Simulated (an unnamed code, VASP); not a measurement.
## W in VASP and in the unnamed code

File POSCAR:

```
W
1.0
   -1.5841843287      1.5881447895      1.5881447895
    1.5841843287     -1.5802238679      1.5802238679
    1.5841843287      1.5802238679     -1.5802238679
W
1
Direct
    0.0000000000      0.0000000000      0.0000000000
```

INCAR.step1

```
SYSTEM = W
PREC = Accurate
ENCUT = 520
ISMEAR = 0
SIGMA = 0.15
LREAL = .False.
LASPH = .True.
NELM = 60
NBANDS = 13
GGA = PE
ALGO = Normal
EDIFF = 1E-4
LWAVE = .True.
LCHARG = .False.
```

The input INCAR.step2:

```
SYSTEM = W
PREC = Accurate
ENCUT = 520
EDIFF = 1E-7
ISMEAR = 0
SIGMA = 0.15
LREAL = .False.
LASPH = .True.
NELM = 60
ALGO = Normal
ISIF = 2
LWAVE = .False.
LCHARG = .True.
METAGGA = R2SCAN
LMIXTAU = .True.
LELF = .True.
LVHAR = .True.
NBANDS = 13
ISTART = 1
```

File KPOINTS:

```
Automatic mesh
0
Gamma
  26 26 26
  0 0 0
```

Input for the unnamed code:

```yaml
crystal:
  lattice:
    - [-1.5841843287, 1.5881447895, 1.5881447895]
    - [1.5841843287, -1.5802238679, 1.5802238679]
    - [1.5841843287, 1.5802238679, -1.5802238679]
  atoms:
    - { symbol: W, position: [0.0, 0.0, 0.0] }
basis:
  ecutwfc: 500
kpoints:
  mp_grid: { grid: [26, 26, 26] }
hamiltonian:
  xc: r2scan
scf:
  occupations: { method: gaussian, width: 0.15 }
output:
  forces: true
  stress: true
  eigenvalues: true
```

Change from the starting cell: strain +0.0050 x Voigt [0, 0, 0, 1, 0, 0], atoms carried along.

Alike in both runs: task single point; functional r2SCAN; k mesh 26 × 26 × 26; occupations gaussian, width 0.15 eV; no spin polarisation.

|  | VASP | unnamed code |
| --- | --- | --- |
| version | VASP 6.6.1 | unnamed code |
| potentials or method | VASP PAW PBE potentials, release 64 (W_sv) | scalar-relativistic, plane waves, PAW |
| plane-wave cutoff (eV) | 520 | 500 |
| valence electrons in the cell | 14 | 14 |

The unnamed code gave:

```
gap on the k mesh at the Fermi level (eV)                     : none
pressure (GPa)                                                : 0.1
traceless stress, the component that is largest in VASP (GPa) : -0.75
```

Question: Estimate VASP's values.

Answer: gap on the k mesh at the Fermi level (eV): none; pressure (GPa): 1.4; traceless stress, the component that is largest in VASP (GPa): -0.77.

VASP's potentials were made for PBE, not for r2SCAN. A gap of «none» marks a metal or a gap that the smearing closes.

Neither program's run includes spin-orbit coupling.

Cost of the runs:

|  | VASP | unnamed code |
| --- | --- | --- |
| wall time | not given | 122 s |
| run on | 1 core | 1 thread |
| processor | Intel Xeon 6975P-C (Granite Rapids) | Intel Xeon at 2.5 GHz (Skylake/Cascade Lake) |
| launch command | `mpirun -np 1 vasp_std > vasp.out` | `dft run input.yaml --threads 1 --pin off --max-ram 2560MiB --backend cpu --events-out ev --progress --plain --runs-dir out` |

Each time is that of a single run on a host shared with other jobs, which can slow it. A run may also have computed things that aren't shown. The unnamed code was a development build.
